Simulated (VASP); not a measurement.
Crystal: InBiO2.

```xyz
4
Lattice="3.7580 0.0000 0.0000 -1.8790 3.2545 0.0000 0.0000 0.0000 6.0888" Properties=species:S:1:pos:R:3 pbc="T T T"
In    0.0000    0.0000    0.0000
Bi    0.0000    0.0000    3.0444
O     1.8790    1.0848    4.5580
O     0.0000    2.1697    1.5308
```

The cell was generated, and may not be a known phase.

```yaml
Program: VASP 6.6.1
Task: relaxation of cell and atoms
Functional: PBE
Potentials_or_basis: VASP PAW PBE potentials, release 64 (In_d, Bi_d, O)
Cutoff: 600 eV
k_mesh: 4 × 4 × 3
Occupations: gaussian, width 0.15 eV
Spin: no spin polarisation
```

At the start: pressure -5.1 GPa; volume 18.62 Å³/atom.

Problem. How do energy, volume and symmetry change on relaxing?

Solution. Over 12 steps the energy falls by 146.5 meV/atom and the volume is 18.35 Å³/atom (-1.4 %); space group P-3m1 (No. 164, to 0.1 Å) before and after.

Step by step:
```csv
step,energy change (eV),largest force (eV/Å),pressure (GPa),volume (Å³)
1,0.0000,1.0110,-5.10,74.47
2,-0.2110,0.7270,2.58,68.24
3,-0.2128,0.6888,3.53,67.65
4,-0.3733,0.5625,2.80,68.27
5,-0.4748,0.0281,4.09,69.48
6,-0.5063,0.2220,3.27,69.17
7,-0.5400,0.5217,-2.39,74.38
8,-0.5475,0.4455,-0.83,72.76
9,-0.5792,0.2277,-0.58,73.49
10,-0.5845,0.0872,-0.47,73.92
11,-0.5852,0.0024,0.67,73.03
12,-0.5858,0.0345,0.20,73.39
```

Final structure:
```cif
data_structure
_symmetry_space_group_name_H-M 'P 1'
_symmetry_Int_Tables_number 1
_cell_length_a 3.5627
_cell_length_b 3.5627
_cell_length_c 6.6767
_cell_angle_alpha 90.000
_cell_angle_beta 90.000
_cell_angle_gamma 120.000
_cell_volume 73.39
loop_
_atom_site_label
_atom_site_type_symbol
_atom_site_fract_x
_atom_site_fract_y
_atom_site_fract_z
_atom_site_occupancy
In1 In 0.00000 0.00000 0.00000 1
Bi1 Bi 0.00000 0.00000 0.50000 1
O1 O 0.66667 0.33333 0.69929 1
O2 O 0.33333 0.66667 0.30071 1
```

Caveat: the k points lie up to 0.51 Å⁻¹ apart in the final cell; the relaxation stopped at a loose force limit of 0.08 eV/Å, so its end isn't a converged minimum.

Time and hardware: the PBE cell relaxation behind this (4 atoms in its input) took 5.5 min of wall time on one MPI rank of Intel Xeon (Emerald Rapids). Launch command: `mpirun -np 1 vasp_std > vasp.out`. The host was shared with other jobs.
